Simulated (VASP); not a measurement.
Write the native input for VASP 6.6.1 that does the following.

```yaml
Task: single point
Functional: BLYP
Potentials_or_basis: VASP PAW PBE potentials, release 64 (Cr_pv)
Cutoff: 520 eV
k_mesh: 25 × 25 × 25
Occupations: fermi-dirac, width 0.1 eV
Spin: no spin polarisation
Dipole_correction: no
Further_INCAR_settings: ALGO = Normal; EDIFF = 1e-06; NBANDS = 12
```

The structure of Cr lies in POSCAR:

```
Cr
1.0
   -1.4001960492      1.4001960492      1.4001960492
    1.4001960492     -1.4001960492      1.4001960492
    1.4001960492      1.4001960492     -1.4001960492
Cr
1
Direct
    0.0000000000      0.0000000000      0.0000000000
```

This cell differs from its parent crystal: volume scaled by 0.92.

The input as run:

INCAR

```
SYSTEM = Cr
PREC     = Accurate       ! precision mode
ENCUT    = 520            ! plane-wave cutoff, eV
EDIFF    = 1E-6           ! SCF threshold, eV
ISMEAR   = -1             ! smearing method
SIGMA    = 0.1            ! smearing width, eV
LREAL    = .FALSE.        ! projectors in reciprocal space
LASPH    = .TRUE.         ! aspherical terms in the spheres
NELM     = 60             ! most SCF steps
ALGO     = Normal         ! electronic algorithm
ISIF     = 2              ! what is computed and relaxed
LWAVE    = .FALSE.        ! write WAVECAR
LCHARG   = .TRUE.         ! write CHGCAR
GGA      = B5             ! functional
ALDAX    = 1.0          
AGGAX    = 1.0          
AGGAC    = 1.0          
ALDAC    = 0.0          
LELF     = .TRUE.         ! ELF
LVHAR    = .TRUE.       
NBANDS   = 12             ! bands
```

KPOINTS

```
regular mesh
0
G
  25 25 25
  0 0 0
```

Potentials or basis: VASP PAW PBE potentials, release 64 (Cr_pv).

Launch:

```bash
$ cat potpaw_PBE.64/Cr_pv/POTCAR > POTCAR
$ mpirun -np 1 vasp_std > vasp.out
```

Results of the run:

| Item | Value |
| --- | --- |
| Pressure | 23.3 GPa |
| Band gap on the k mesh | zero (band 6 reaches 14.72 eV, above the bottom of band 7 at 11.17 eV) |

Caveat: the PAW data sets were made with another functional, which shifts forces and pressure a little; the run has no spin polarisation.

It took 20 s on 1 thread of Intel(R) Xeon(R) 6975P-C (Granite Rapids), on a shared host, peak memory 0.17 GiB.
